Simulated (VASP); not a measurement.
# Si2Mo (C2/m) in VASP: single point with PBE

Aim: the single point of Si2Mo with PBE.

Everything below comes from runs of VASP 6.6.1. Logs are shortened: lines on timing, memory, paths and dates and some standing lists are left out, and cuts for length are marked.

## 1. The cell of the first run

The structure is monoclinic, space group C2/m (No. 12). Conventional cell: a = 8.457 Å, b = 3.088 Å, c = 3.088 Å, α = 90.00°, β = 111.42°, γ = 90.00°. Within 3.3 Å of Si (site symmetry m) lie 9 Si at 2.47 to 3.09 Å and 5 Mo at 2.50 to 2.64 Å. Mo (site symmetry 2/m) has 10 Si at 2.50 to 2.64 Å and 4 Mo at 3.09 Å within 3.3 Å.

## 2. Single point, PBE (atoms displaced along a vibrational mode, the cell strained)

The input, INCAR:

```
SYSTEM = Si2Mo
  PREC = Accurate
  ENCUT = 520
  EDIFF = 1E-6
  ISMEAR = 0
  SIGMA = 0.15
  LREAL = .False.
  LASPH = .True.
  NELM = 60
  ALGO = Normal
  ISIF = 2
  LWAVE = .False.
  LCHARG = .False.
  GGA = PE
  NBANDS = 18
```

The input, KPOINTS:

```
regular mesh
0
Gamma
  18 18 18
  0 0 0
```

The input, POSCAR:

```
Si2Mo
1.0
   -1.5441464357      1.5441464357      3.9366136217
    1.5441464357     -1.5441464357      3.9366136217
    1.5441464357      1.5441464357     -3.9366136217
Si Mo
2 1
Direct
    0.3350971189      0.3104466071     -0.0246505118
    0.6649028811      0.6895533929      0.0246505118
    0.0000000000      0.0000000000      0.0000000000
```

Potentials or basis: VASP PAW PBE potentials, release 64 (Si, Mo_sv).

Command:

```sh
$ cat potpaw_PBE.64/Si/POTCAR potpaw_PBE.64/Mo_sv/POTCAR > POTCAR
$ mpirun -np 1 vasp_std > vasp.out
```

OUTCAR:

```text
SYSTEM = Si2Mo
   PREC = Accurate
   ENCUT = 520
   EDIFF = 1E-6
   ISMEAR = 0
   LREAL = .False.
   LASPH = .True.
   NELM = 60
   ISIF = 2
   GGA = PE

 ion  position               nearest neighbor table
   1  0.335  0.310  0.975-   2 2.47   2 2.47   3 2.50   3 2.50   3 2.59   3 2.59   2 2.60   3 2.64
                             2 2.66   2 2.66
   2  0.665  0.690  0.025-   1 2.47   1 2.47   3 2.50   3 2.50   3 2.59   3 2.59   1 2.60   3 2.64
                             1 2.66   1 2.66
   3  0.000  0.000  0.000-   2 2.50   1 2.50   2 2.50   1 2.50   2 2.59   1 2.59   2 2.59   1 2.59
                             1 2.64   2 2.64

  LATTYP: Found a body centered tetragonal cell.
 ALAT       =     3.0882928714
 C/A-ratio  =     2.5493784337

  Lattice vectors:

 A1 = (  -1.5441464357,   1.5441464357,   3.9366136217)
 A2 = (   1.5441464357,  -1.5441464357,   3.9366136217)
 A3 = (   1.5441464357,   1.5441464357,  -3.9366136217)

Analysis of symmetry for initial positions (statically):
=====================================================================
 Subroutine PRICEL returns:
 Original cell was already a primitive cell.

 Routine SETGRP: Setting up the symmetry group for a
 body centered tetragonal supercell.

 Subroutine GETGRP returns: Found  4 space group operations
 (whereof  4 operations were pure point group operations)
 out of a pool of 16 trial point group operations.

The static configuration has the point symmetry C_2h.

Analysis of symmetry for dynamics (positions and initial velocities):
=====================================================================
 Subroutine PRICEL returns:
 Original cell was already a primitive cell.

 Routine SETGRP: Setting up the symmetry group for a
 body centered tetragonal supercell.

 Subroutine GETGRP returns: Found  4 space group operations
 (whereof  4 operations were pure point group operations)
 out of a pool of 16 trial point group operations.

The dynamic configuration has the point symmetry C_2h.

 Subroutine INISYM returns: Found  4 space group operations
 (whereof  4 operations are pure point group operations),
 and found     1 'primitive' translations

----------------------------------------------------------------------------------------

                                     Primitive cell

  volume of cell :      37.5457

  direct lattice vectors                    reciprocal lattice vectors
    -1.544146436  1.544146436  3.936613622     0.000000000  0.323803487  0.127012719
     1.544146436 -1.544146436  3.936613622     0.323803487  0.000000000  0.127012719
     1.544146436  1.544146436 -3.936613622     0.323803487  0.323803487  0.000000000

  length of vectors
     4.501744466  4.501744466  4.501744466     0.347823129  0.347823129  0.457927283

  position of ions in fractional coordinates (direct lattice)
     0.335097119  0.310446607  0.975349488
     0.664902881  0.689553393  0.024650512
     0.000000000  0.000000000  0.000000000

  ion indices of the primitive-cell ions
   primitive index   ion index
                 1           1
                 2           2
                 3           3

----------------------------------------------------------------------------------------

 KPOINTS: regular mesh

Automatic generation of k-mesh.
 Grid dimensions read from file:
 generate k-points for:   18   18   18

 Generating k-lattice:

  Cartesian coordinates                     Fractional coordinates (reciprocal lattice)
     0.000000000  0.017989083  0.007056262     0.055555556  0.000000000 -0.000000000
     0.017989083  0.000000000  0.007056262     0.000000000  0.055555556 -0.000000000
     0.017989083  0.017989083  0.000000000     0.000000000  0.000000000  0.055555556

  Length of vectors
     0.019323507  0.019323507  0.025440405

  Shift w.r.t. Gamma in fractional coordinates (k-lattice)
     0.000000000  0.000000000  0.000000000

 Subroutine IBZKPT returns following result:
 ===========================================

 Found   1550 irreducible k-points:

 Following reciprocal coordinates:
            Coordinates               Weight
  0.000000  0.000000  0.000000      1.000000
  0.055556  0.000000  0.000000      4.000000
  0.000000  0.055556  0.000000      2.000000
  0.055556  0.000000 -0.055556      2.000000
  0.111111  0.000000  0.000000      4.000000
  0.000000  0.111111  0.000000      2.000000
[... 16 lines left out ...]
  0.444444 -0.000000  0.000000      4.000000
 -0.000000  0.444444  0.000000      2.000000
 [... further k-points ...]
   k-points           NKPTS =   1550   k-points in BZ     NKDIM =   1550   number of bands    NBANDS=     18
   number of dos      NEDOS =    301   number of ions     NIONS =      3
   total plane-waves  NPLWV =  46656
   dimension x,y,z NGX =    36 NGY =   36 NGZ =   36
   dimension x,y,z NGXF=    72 NGYF=   72 NGZF=   72
   ions per type =               2   1
   NGX,Y,Z   is equivalent  to a cutoff of  13.29, 13.29, 13.29 a.u.
   NGXF,Y,Z  is equivalent  to a cutoff of  26.59, 26.59, 26.59 a.u.
 SYSTEM =  Si2Mo
   PREC   = accura    normal or accurate (medium, high low for compatibility)
   ISTART =      0    job   : 0-new  1-cont  2-samecut
   ICHARG =      2    charge: 1-file 2-atom 10-const
   ISPIN  =      1    spin polarized calculation?
   LNONCOLLINEAR =      F non collinear calculations
   LSORBIT =      F    spin-orbit coupling
   LASPH  =      T    aspherical Exc in radial PAW
   ENCUT  =  520.0 eV  38.22 Ry    6.18 a.u.   8.37  8.37  8.37*2*pi/ulx,y,z
   NELM   =     60;   NELMIN=  2; NELMDL= -5     # of ELM steps
   EDIFF  = 0.1E-05   stopping-criterion for ELM
   LREAL  =      F    real-space projection
   EDIFFG = 0.1E-04   stopping-criterion for IOM
   NSW    =      0    number of steps for IOM
   IBRION =     -1    ionic relax: 0-MD 1-quasi-New 2-CG
   NFREE  =      0    steps in history (QN), initial steepest desc. (CG)
   ISIF   =      2    stress and relaxation
   ISYM   =      2    0-nonsym 1-usesym 2-fastsym
   POTIM  = 0.5000    time-step for ionic-motion
   TEBEG  =    0.0;   TEEND  =   0.0 temperature during run
   PSTRESS=    0.0 pullay stress
   NELECT =      22.0000    total number of electrons
   NUPDOWN=      -1.0000    fix difference up-down
   EMIN   =  10.00;   EMAX   =-10.00  energy-range for DOS
   EFERMI =   0.00;   METHOD = LEGACY
   ISMEAR =     0;   SIGMA  =   0.15  broadening in eV -4-tet -1-fermi 0-gaus
   EFERMI_NEDOS =   21; number of points for ismear=-14 and -15
   IALGO  =     38    algorithm
   IMIX   =      4    mixing-type and parameters
     AMIX     =   0.40;   BMIX     =  1.00
     AMIX_MAG =   1.60;   BMIX_MAG =  1.00
  volume/ion in A,a.u.               =      12.52        84.46
  Fermi-wavevector in a.u.,A,eV,Ry     =   1.369922  2.588777 25.533863  1.876686
  Thomas-Fermi vector in A             =   2.495754
   LORBIT       =      0    0 simple, 1 ext, 2 COOP (PROOUT), +10 PAW based schemes
   GGA     = PE    functional components
   LHFCALC =     F    Hartree Fock is set to
   AEXX    =    0.0000 exact exchange contribution
   IVDW    =     0    specifies the selected vdW correction
   LEPSILON=     F    determine dielectric tensor
   LRPA    =     F    only Hartree local field effects (RPA)
 non-spin polarized calculation
 Gauss-broadening in eV      SIGMA  =   0.15
  energy-cutoff  :      520.00
  volume of cell :       37.55
 maximum number of plane-waves:      1039
 NGX is ok and might be reduce to    36

 number of electron      22.0000000 magnetization

 Free energy of the ion-electron system (eV)
  ---------------------------------------------------
  ext. energy  EPLUGINS =         0.00000000
  ---------------------------------------------------
  free energy    TOTEN  =       -22.94492263 eV

  energy without entropy =      -22.94182917  energy(sigma->0) =      -22.94337590

 E-fermi :  13.4286     XC(G=0): -12.7602

 val. band max:       13.4267164138   @ k =  -0.3889  -0.4444   0.4444
 cond. band min:      13.4291467774   @ k =  -0.1667  -0.2778   0.1667
 fundamental gap:      0.0024303636
 Fermi energy:        13.4285669789

 k-point     1 :       0.0000    0.0000    0.0000
  band No.  band energies     occupation
      1     -47.2789      2.00000
      2     -21.5249      2.00000
      3     -21.3372      2.00000
      4     -21.3177      2.00000
      5      -0.6742      2.00000
      6       6.4295      2.00000
[... 10 lines left out ...]
     17      18.6814      0.00000
     18      18.7834      0.00000

 k-point     2 :       0.0556    0.0000    0.0000
  band No.  band energies     occupation
      1     -47.2780      2.00000
      2     -21.5238      2.00000
      3     -21.3489      2.00000
      4     -21.3166      2.00000
      5      -0.6134      2.00000
      6       6.4436      2.00000
[... 10 lines left out ...]
     17      18.8537      0.00000
     18      19.1405      0.00000

 k-point     3 :       0.0000    0.0556    0.0000
  band No.  band energies     occupation
      1     -47.2780      2.00000
      2     -21.5245      2.00000
      3     -21.3361      2.00000
      4     -21.3287      2.00000
      5      -0.6143      2.00000
      6       6.4372      2.00000
[... 10 lines left out ...]
     17      18.7391      0.00000
     18      19.2895      0.00000

 k-point     4 :       0.0556    0.0000   -0.0556
  band No.  band energies     occupation
      1     -47.2780      2.00000
      2     -21.5248      2.00000
      3     -21.3361      2.00000
      4     -21.3285      2.00000
      5      -0.6130      2.00000
      6       6.4490      2.00000
[... 375 lines left out ...]
      4     -21.3052      2.00000
      5       2.0362      2.00000
      6       5.0149      2.00000
[... 10 lines left out ...]
     17      20.8567      0.00000
     18      22.0462      0.00000

 k-point    23 :       0.4444   -0.0000    0.0000
  band No.  band energies     occupation
      1     -47.2497      2.00000
      2     -21.7024      2.00000
      3     -21.4909      2.00000
      4     -21.2830      2.00000
      5       2.6994      2.00000
      6       4.2071      2.00000
[... 10 lines left out ...]
     17      20.1059      0.00000
     18      21.4142      0.00000

 k-point    24 :      -0.0000    0.4444    0.0000
  band No.  band energies     occupation
      1     -47.2498      2.00000
      2     -21.7019      2.00000
      3     -21.4705      2.00000
      4     -21.3020      2.00000
      5       2.5438      2.00000
      6       4.2776      2.00000
[... 10 lines left out ...]
     17      19.8369      0.00000
     18      21.1342      0.00000

 [... further k-points ...]

------------------------ aborting loop because EDIFF is reached ----------------------------------------

  FORCE on cell =-STRESS in cart. coord.  units (eV):
  Direction    XX          YY          ZZ          XY          YZ          ZX
  --------------------------------------------------------------------------------------
  -------------------------------------------------------------------------------------
  Total        5.9086665      6.2212808      2.5019212      0.0000000      0.0000000     -0.4138698
  in kB      252.1391637    265.4792820    106.7639068      0.0000000      0.0000000    -17.6609712
  external PRESSURE =     208.1274508 kB  Pullay stress =       0.0000000 kB

 VOLUME and BASIS-vectors are now :
 -----------------------------------------------------------------------------
  energy-cutoff  :      520.00
  volume of cell :       37.55
      direct lattice vectors                 reciprocal lattice vectors
    -1.544146436  1.544146436  3.936613622     0.000000000  0.323803487  0.127012719
     1.544146436 -1.544146436  3.936613622     0.323803487  0.000000000  0.127012719
     1.544146436  1.544146436 -3.936613622     0.323803487  0.323803487  0.000000000

 POSITION                                       TOTAL-FORCE (eV/Angst)
 -----------------------------------------------------------------------------------
      1.46802      1.54415     -1.29832         1.111130     -0.000000     -0.138392
      0.07613     -0.00000      5.23493        -1.111130      0.000000      0.138392
      0.00000      0.00000      0.00000         0.000000      0.000000      0.000000
 -----------------------------------------------------------------------------------
    total drift:                                0.000000     -0.000000     -0.000000

  FREE ENERGIE OF THE ION-ELECTRON SYSTEM (eV)
  ---------------------------------------------------
  free  energy   TOTEN  =       -22.9449226323 eV

  energy  without entropy=      -22.9418291654  energy(sigma->0) =      -22.94337590
```

Run time: 26 min. Hardware: 1 thread of Intel Xeon 8259CL, shared host; peak memory 1 GiB.

Results:

* Free energy: -22.9449 eV
* Pressure: 20.8 GPa
* Largest force: 1.120 eV/Å
* Band gap on the k mesh: zero (bands 11 and 12 overlap by 0.99 eV)

Forces on the atoms (eV/Å):
```
Si   1.111  0.000 -0.138
Si  -1.111  0.000  0.138
Mo   0.000  0.000  0.000
```

Stress tensor (GPa, compression positive):
```
25.21  0.00 -1.77
 0.00 26.55  0.00
-1.77  0.00 10.68
```

Levels at points of the mesh, in eV from the Fermi level:
| k point | band 7 | band 8 | band 9 | band 10 | band 11 | band 12 | band 13 | band 14 | band 15 | band 16 |
| --- | --- | --- | --- | --- | --- | --- | --- | --- | --- | --- |
| (0.00, 0.00, 0.00) | -3.93 | -3.55 | -2.75 | -2.67 | 0.55 | 2.78 | 3.49 | 3.96 | 4.10 | 4.28 |
| (0.50, 0.00, 0.00) | -5.47 | -4.85 | -3.04 | -2.62 | -0.54 | 2.56 | 3.43 | 3.87 | 4.28 | 5.78 |
| (0.00, 0.50, 0.00) | -5.30 | -4.76 | -2.97 | -2.80 | -0.54 | 2.58 | 3.97 | 3.97 | 4.12 | 5.55 |
| (0.50, 0.00, 0.50) | -5.67 | -4.89 | -3.03 | -2.59 | -0.58 | 2.57 | 2.84 | 3.74 | 4.47 | 6.14 |
| (0.50, 0.50, 0.00) | -6.15 | -5.09 | -4.75 | -3.65 | -1.23 | 2.69 | 2.85 | 2.93 | 3.10 | 4.70 |
| (0.50, 0.50, 0.50) | -4.01 | -2.54 | -0.80 | -0.71 | -0.30 | -0.22 | 0.69 | 4.19 | 5.64 | 5.80 |

Caveat: the cell differs from its parent crystal (atoms displaced along a vibrational mode, the cell strained); the stress differs along the axes, from 11 to 27 GPa; forces of over 1 eV/Å act on the atoms, so gaps and moduli don't describe the material at rest.
